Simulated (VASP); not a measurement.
The system is ScGa5S.

```
CELL_PARAMETERS angstrom
4.05918 0.00000 0.00000
0.00000 4.05918 0.00000
0.00000 0.00000 7.27351
ATOMIC_POSITIONS crystal
Sc 0.00000 0.00000 0.00000
Ga 0.50000 0.50000 0.00000
Ga 0.50000 0.00000 0.70033
Ga 0.00000 0.50000 0.70033
Ga 0.50000 0.00000 0.29967
Ga 0.00000 0.50000 0.29967
S 0.50000 0.50000 0.50000
```

The cell was generated, and may not be a known phase.

| Property | Result |
| --- | --- |
| Program | VASP 6.6.1 |
| Task | relaxation of cell and atoms |
| Functional | PBE |
| Potentials or basis | VASP PAW PBE potentials, release 64 (Sc_sv, Ga_d, S) |
| Cutoff | 600 eV |
| k mesh | 4 × 4 × 3 |
| Occupations | gaussian, width 0.2 eV |
| Spin | no spin polarisation |

At the start: pressure 8.6 GPa; volume 17.12 Å³/atom.

How do energy, volume and symmetry change on relaxing?

Over 6 steps the energy falls by 170.2 meV/atom and the volume is 19.00 Å³/atom (+11.0 %); space group P4/mmm (No. 123, to 0.1 Å) before and after.

Step by step:
```
step  energy change (eV)  largest force (eV/Å)  pressure (GPa)  volume (Å³)
   1              0.0000                1.6780            8.63       119.84
   2             -0.7605                0.8060           -1.24       136.54
   3             -0.7731                0.7198           -2.17       139.03
   4             -0.9539                0.5525           -1.38       135.97
   5             -1.1542                0.1398            1.88       128.69
   6             -1.1913                0.0255           -0.05       133.02
```

Final structure:
```yaml
crystal:
  lattice:
    - [4.05945, 0.00000, 0.00000]
    - [0.00000, 4.05945, 0.00000]
    - [0.00000, 0.00000, 8.07230]
  atoms:
    - { symbol: Sc, position: [0.00000, 0.00000, 0.00000] }
    - { symbol: Ga, position: [0.50000, 0.50000, 0.00000] }
    - { symbol: Ga, position: [0.50000, 0.00000, 0.73839] }
    - { symbol: Ga, position: [0.00000, 0.50000, 0.73839] }
    - { symbol: Ga, position: [0.50000, 0.00000, 0.26161] }
    - { symbol: Ga, position: [0.00000, 0.50000, 0.26161] }
    - { symbol: S, position: [0.50000, 0.50000, 0.50000] }
```

Caveat: the k points lie up to 0.39 Å⁻¹ apart in the final cell, too coarse for converged energies and pressures of a metal.

The PBE cell relaxation behind this (7 atoms in its input) needed 5.6 min (wall time) on one MPI rank of Intel Xeon Platinum 8375C (Ice Lake). The command was `mpirun -np 1 vasp_std > vasp.out`. The host was shared with other jobs, which can slow a run.
